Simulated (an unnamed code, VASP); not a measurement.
## Two plane-wave programs on BaTiO3

```
Ba Ti O
1.0
     4.06224    0.00000    0.00000
     0.00000    2.89269    2.90161
     0.00000   -2.89269    2.90161
Ba Ti O
1 1 3
Direct
  0.00000 0.00000 0.00000
  0.50000 0.50790 0.50790
  0.00000 0.49210 0.49210
  0.50000 0.50251 0.99371
  0.50000 0.99371 0.50251
```

Alike in both runs: task single point; functional PBE; k mesh 8 × 8 × 8; occupations gaussian, width 0.02 eV; collinear spin; Hubbard terms Ti d U = 4.0 eV.

```csv
,VASP,unnamed code
version,VASP 6.6.1,unnamed code
potentials or method,"VASP PAW PBE potentials, release 64 (Ba_sv, Ti_sv, O)","scalar-relativistic, plane waves, PAW"
plane-wave cutoff (eV),600,420
valence electrons in the cell,40,40
```

```csv
,VASP,unnamed code,unnamed code less VASP
gap on the k mesh at the Fermi level (eV),2.12,2.15,+0.029
least direct gap on the mesh (eV),2.38,2.38,+0.003
pressure (GPa),-3.0,-5.8,-2.80
"traceless stress, the component that is largest in VASP (GPa)",-0.62,-0.56,+0.052
rms of the force components (eV/Å),0.057,0.109,+0.0520
net moment per atom (μB),0.00,0.00,0.000
```

The programs project onto different local orbitals, so the same U acts differently, and such runs can settle in different states. Atom by atom the forces differ by 0.086 eV/Å (rms over components). The unnamed code's warnings: given moment on shells, seeded moment not kept.

Spin-orbit coupling is off throughout.

Cost of the runs:

|  | VASP | unnamed code |
| --- | --- | --- |
| wall time | not given | 79 s |
| run on | 1 core | 1 thread |
| processor | AMD EPYC 9755 | Intel Xeon 6975P-C (Granite Rapids) |
| launch command | `mpirun -np 1 vasp_std > vasp.out` | `dft run input.yaml --threads 1 --pin off --max-ram 2560MiB --backend cpu --events-out ev --progress --plain --runs-dir out` |

Each run was timed once on a shared host, so it is rough. A time includes anything else that the run computed. The unnamed code was a development build.
